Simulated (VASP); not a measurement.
## Te2Mo: single point with LDA

The system is Te2Mo, a slab with vacuum.

```xyz
3
Lattice="3.5159 0.0000 0.0000 -1.7580 3.0449 0.0000 0.0000 0.0000 24.5000" Properties=species:S:1:pos:R:3 pbc="T T T"
Te    1.7580    1.0150    7.4736
Te    1.7580    1.0150   11.0292
Mo    0.0000    2.0299    9.2494
```

* Program: VASP 6.6.1
* Task: single point
* Functional: LDA
* Potentials or basis: VASP PAW LDA potentials, release 64 (Te, Mo_sv)
* Cutoff: 400 eV
* k mesh: 12 × 12 × 1
* Occupations: gaussian, width 0.04 eV
* Spin: no spin polarisation
* Dipole correction: yes
* Further INCAR settings: ALGO = Normal; EDIFF = 1e-06; NBANDS = 20; NELMDL = -8

* Largest force: 0.054 eV/Å
* Band gap on the k mesh: 1.12 eV

Forces on the atoms (eV/Å):
```
Te   0.000  0.000 -0.054
Te   0.000  0.000  0.008
Mo   0.000  0.000  0.046
```

Levels at points of the mesh, in eV from the valence-band top:
```tsv
k point	band 9	band 10	band 11	band 12	band 13	band 14	band 15	band 16	band 17	band 18
(0.00, 0.00, 0.00)	-1.72	-1.67	-0.89	-0.89	-0.43	3.23	3.23	3.55	3.55	4.44
(0.50, 0.00, 0.00)	-3.34	-2.34	-1.55	-0.71	-0.26	1.47	1.82	3.42	3.89	4.02
```

Run time: 2.1 min on 1 thread of Intel(R) Xeon(R) Processor (Emerald Rapids), with other jobs on the host, peak memory 0.25 GiB.

Caveat: spin-orbit coupling is left out, which moves the levels of the heavy elements.
